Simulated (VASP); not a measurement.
TePt:

```
Pt Te
1.0
     3.55919    0.00000    0.00000
     0.00000    3.55919    0.00000
     0.00000    0.00000    3.55919
Pt Te
1 1
Direct
  0.00000 0.00000 0.00000
  0.50000 0.50000 0.50000
```

Base run:

| Quantity | Value |
| --- | --- |
| Program | VASP 6.6.1 |
| Functional | PBE |
| Potentials or basis | VASP PAW PBE potentials, release 64 (Pt, Te) |
| Cutoff | 500 eV |
| k mesh | 8 × 8 × 8 |
| Occupations | fermi-dirac, width 0.05 eV |
| Spin | no spin polarisation |

Its results: band gap on the k mesh zero (bands 8 and 9 overlap by 3.17 eV); pressure -9.9 GPa.

Task: The run is repeated on the same cell with these changes: functional from PBE to r2SCAN50; cutoff from 500 eV to 440 eV; k mesh from 8 × 8 × 8 to 4 × 4 × 4. What comes out?

Result: Band gap on the k mesh zero (bands 8 and 9 overlap by 5.45 eV); pressure -17.9 GPa.

Several settings changed at once.

Caveats: some runs use coarse meshes; spin-orbit coupling is left out, which moves the levels of the heavy elements; the cell stands under tension (at least some runs); the PAW data sets were made with another functional, which shifts forces and pressure a little (at least some runs).

Wall-clock times with 2 atoms in the input: PBE single point, 18 s on one MPI rank of Intel Xeon 8481C; r2SCAN50 single point, 9.1 min on one MPI rank of Intel Xeon (Emerald Rapids). Launch command: `mpirun -np 1 vasp_std > vasp.out`. This isn't a like-for-like benchmark. The hosts were shared with other jobs, which can slow a run.
